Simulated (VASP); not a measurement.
Here is a VASP 6.6.1 calculation.

File POSCAR:

```
SiC
1.0
    0.0000000000      6.5309910000      6.5309910000
    6.5309910000      0.0000000000      6.5309910000
    6.5309910000      6.5309910000      0.0000000000
Si C
27 27
Direct
    0.0837430000      0.0887470000      0.0793000000
    0.0915610000      0.0840160000      0.4164810000
    0.0858800000      0.0791160000      0.7484120000
    0.0762880000      0.4156330000      0.0825870000
    0.0829890000      0.4176980000      0.4199190000
    0.0811520000      0.4071530000      0.7438530000
    0.0847530000      0.7486470000      0.0853230000
    0.0807690000      0.7473820000      0.4123950000
    0.0752370000      0.7452630000      0.7458720000
    0.4154400000      0.0810590000      0.0905050000
    0.4159940000      0.0804280000      0.4194400000
    0.4246360000      0.0729170000      0.7566050000
    0.4146490000      0.4237980000      0.0842410000
    0.4159020000      0.4128600000      0.4255810000
    0.4160320000      0.4182800000      0.7491140000
    0.4147270000      0.7483850000      0.0917370000
    0.4200270000      0.7474490000      0.4115810000
    0.4110540000      0.7478080000      0.7547970000
    0.7502840000      0.0869880000      0.0885380000
    0.7450860000      0.0862310000      0.4226090000
    0.7466190000      0.0798520000      0.7482640000
    0.7515160000      0.4168790000      0.0783420000
    0.7468230000      0.4145750000      0.4142050000
    0.7486880000      0.4206710000      0.7501410000
    0.7488690000      0.7528570000      0.0843940000
    0.7493570000      0.7480990000      0.4149610000
    0.7516240000      0.7479210000      0.7467470000
    0.0042980000     -0.0011220000     -0.0011330000
    0.0031590000      0.0048800000      0.3332000000
   -0.0018970000     -0.0057700000      0.6601340000
   -0.0013870000      0.3336330000     -0.0057840000
   -0.0036650000      0.3316020000      0.3246060000
    0.0047700000      0.3237990000      0.6701250000
    0.0022840000      0.6711940000     -0.0009980000
   -0.0001950000      0.6632640000      0.3379610000
   -0.0090640000      0.6749050000      0.6562370000
    0.3247350000      0.0046420000     -0.0031680000
    0.3284060000     -0.0003420000      0.3348640000
    0.3374390000     -0.0020940000      0.6679870000
    0.3324000000      0.3323460000     -0.0008660000
    0.3250570000      0.3177180000      0.3328010000
    0.3326920000      0.3347730000      0.6708610000
    0.3356290000      0.6623990000      0.0100640000
    0.3346250000      0.6630630000      0.3287530000
    0.3314560000      0.6603900000      0.6695630000
    0.6659360000     -0.0006270000     -0.0001970000
    0.6674190000     -0.0010280000      0.3322080000
    0.6630200000     -0.0018940000      0.6598360000
    0.6567130000      0.3333000000      0.0047810000
    0.6694960000      0.3293670000      0.3376030000
    0.6656650000      0.3269320000      0.6636910000
    0.6636490000      0.6684410000      0.0042760000
    0.6701770000      0.6689980000      0.3293070000
    0.6720350000      0.6702230000      0.6635270000
```

Contents of INCAR.step1:

```
  ALGO = Normal
  EDIFF = 1E-5
  ENCUT = 660
  GGA = PE
  GGA_COMPAT = F
  ISMEAR = 0
  KPAR = 4
  LASPH = T
  LCHARG = F
  LREAL = Auto
  LWAVE = T
  NBANDS = 141
  NELM = 120
  PREC = Accurate
  SIGMA = 0.01
```

Contents of INCAR.step2:

```
  ALGO = Normal
  EDIFF = 1E-6
  ENCUT = 660
  GGA_COMPAT = F
  ISIF = 2
  ISMEAR = 0
  ISTART = 1
  KPAR = 4
  LASPH = T
  LCHARG = F
  LMIXTAU = T
  LREAL = Auto
  LWAVE = F
  METAGGA = R2SCAN
  NBANDS = 141
  NELM = 120
  PREC = Accurate
  SIGMA = 0.01
```

File KPOINTS:

```
k-points
0
Gamma
  3 3 3
```

Potentials or basis: VASP PAW PBE potentials, release 64 (Si, C).

Launch:

```console
$ cat potpaw_PBE.64/Si/POTCAR potpaw_PBE.64/C/POTCAR > POTCAR
$ cp INCAR.step1 INCAR
$ mpirun -np 4 vasp_std > vasp.out
$ cp INCAR.step2 INCAR
$ mpirun -np 4 vasp_std > vasp.out
```

(1) What does it give for the pressure?

(2) What does it give for the largest force?

Results:

(1) 1.3 GPa.

(2) 3.798 eV/Å.

Caveat: the PAW data sets were made with another functional, which shifts forces and pressure a little.

Cost: the r2SCAN single point behind this (54 atoms in its input) took 61 min on 4 MPI ranks of Intel Xeon Platinum 8259CL (Skylake/Cascade Lake). The host was shared with other jobs, which can slow a run.
